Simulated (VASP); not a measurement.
# Ti: single point with PBE

The system is Ti.

```
Ti
1.0
     3.09500    0.00000    0.00000
    -1.54750    2.68035    0.00000
     0.00000    0.00000    4.45307
Ti
2
Direct
  0.66667 0.33333 0.25000
  0.33333 0.66667 0.75000
```

```json
{"Program": "VASP 6.6.1", "Task": "single point", "Functional": "PBE", "Potentials or basis": "VASP PAW PBE potentials, release 64 (Ti_sv)", "Cutoff": "500 eV", "k mesh": "12 × 12 × 8", "Occupations": "gaussian, width 0.1 eV", "Spin": "no spin polarisation", "Dipole correction": "no", "Further INCAR settings": "ALGO = Normal; EDIFF = 1e-06; NBANDS = 19"}
```

```json
{
  "Pressure": "-5.9 GPa",
  "Band gap on the k mesh": "zero (bands 12 and 13 overlap by 0.99 eV)"
}
```

Stress tensor (GPa, compression positive):
```
-8.65  0.00  0.00
 0.00 -8.65  0.00
 0.00  0.00 -0.25
```

Levels at points of the mesh, in eV from the Fermi level:
```tsv
k point	band 9	band 10	band 11	band 12	band 13	band 14	band 15	band 16
(0.00, 0.00, 0.00)	-6.06	-2.51	0.60	0.60	1.07	1.07	1.21	1.21
(0.50, 0.00, 0.00)	-2.40	-2.06	-1.58	-1.01	0.04	0.89	1.46	2.75
(0.00, 0.00, 0.50)	-4.06	-4.06	0.35	0.35	0.35	0.35	0.43	0.43
(0.50, 0.00, 0.50)	-2.38	-2.38	-0.60	-0.60	1.13	1.13	1.34	1.34
```

Run time: 33 s on 1 thread of Intel(R) Xeon(R) Processor (Emerald Rapids) (shared host), peak memory 0.18 GiB.

Caveat: the stress differs along the axes, from -9 to -0 GPa.
